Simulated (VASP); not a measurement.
# Ti4O: relaxation of the atoms with PBEsol

The system is Ti4O, a slab with vacuum.

```
Ti O
1.0
     2.86791    0.00000    0.00000
    -1.43396    2.48369    0.00000
     0.00000    0.00000   26.02492
Ti O
4 1
Direct
  0.66667 0.33333 0.32661
  0.33333 0.66667 0.41659
  0.00000 0.00000 0.50803
  0.66667 0.33333 0.59211
  0.16667 0.83333 0.65974
```

| Quantity | Value |
| --- | --- |
| Program | VASP 6.6.1 |
| Task | relaxation of the atoms |
| Functional | PBEsol |
| Potentials or basis | VASP PAW PBE potentials, release 64 (Ti_sv, O) |
| Cutoff | 520 eV |
| k mesh | 12 × 12 × 1 |
| Occupations | gaussian, width 0.1 eV |
| Spin | no spin polarisation |
| Dipole correction | yes |
| Atoms held fixed (from 0) | [0, 1] |
| Further INCAR settings | ALGO = Normal; EDIFF = 1e-06; IBRION = 2; EDIFFG = -0.03; NSW = 90 |

* Energy gained by relaxing: 732.9 meV/atom
* Ionic steps: 74
* Band gap on the k mesh: zero (bands 27 and 28 overlap by 0.95 eV)

Step by step:
```
step  energy change (eV)  largest force on free atoms (eV/Å)  pressure (GPa)
   1              0.0000                              6.4291           -3.56
   3             -2.9388                              0.4518            0.11
   5             -2.9590                              0.4312            0.05
   7             -2.9516                              1.3555            1.58
   9             -3.0234                              0.5766            0.59
  11             -3.0526                              1.0591            0.24
  13             -3.1408                              2.0787           -0.06
  15             -3.1566                              2.6726           -0.20
  17             -3.2137                              2.8112           -0.12
  19             -3.1824                              2.4143            1.79
  21             -3.2966                              2.8538            0.51
  23             -3.4672                              1.6149            1.24
  25             -3.5002                              1.3248            1.78
  27             -3.5943                              0.8401            1.33
  29             -3.6362                              0.3491            0.95
  31             -3.6471                              0.0974            0.89
  33             -3.6480                              0.1404            1.01
  35             -3.6481                              0.1942            1.06
  37             -3.6488                              0.1790            1.07
  39             -3.6513                              0.1236            1.11
  41             -3.6533                              0.1196            1.19
  43             -3.6547                              0.0743            1.20
  45             -3.6550                              0.0540            1.25
  47             -3.6552                              0.0463            1.21
  49             -3.6558                              0.0664            1.22
  51             -3.6564                              0.1077            1.23
  53             -3.6572                              0.0788            1.20
  55             -3.6587                              0.1016            1.07
  57             -3.6598                              0.0912            1.11
  59             -3.6600                              0.1258            1.12
  61             -3.6616                              0.0433            1.00
  63             -3.6617                              0.0426            1.01
  65             -3.6626                              0.0580            1.06
  67             -3.6628                              0.0961            1.10
  69             -3.6632                              0.0761            1.10
  71             -3.6639                              0.0755            1.07
  73             -3.6644                              0.0404            1.15
  74             -3.6645                              0.0261            1.14
```

Final structure:
```yaml
crystal:
  lattice:
    - [2.86791, 0.00000, 0.00000]
    - [-1.43396, 2.48369, 0.00000]
    - [0.00000, 0.00000, 26.02492]
  atoms:
    - { symbol: Ti, position: [0.66667, 0.33333, 0.32661] }
    - { symbol: Ti, position: [0.33333, 0.66667, 0.41659] }
    - { symbol: Ti, position: [0.99925, 0.00075, 0.50583] }
    - { symbol: Ti, position: [0.66476, 0.33524, 0.60035] }
    - { symbol: O, position: [0.33096, 0.66904, 0.63499] }
```

Levels at points of the mesh, in eV from the Fermi level:
```tsv
k point	band 25	band 26	band 27	band 28	band 29	band 30
(0.00, 0.00, 0.00)	-0.07	0.43	0.63	0.82	0.82	1.02
(0.50, 0.00, 0.00)	-1.17	-0.46	0.07	0.48	0.88	1.09
(0.50, 0.50, 0.00)	-1.18	-0.46	0.08	0.48	0.89	1.09
```

Run time: 2.5 h on 2 MPI ranks on Intel(R) Xeon(R) Platinum 8488C (Sapphire Rapids), with other jobs on the host, peak memory 0.48 GiB a rank.

Caveat: the PAW data sets were made with another functional, which shifts forces and pressure a little.
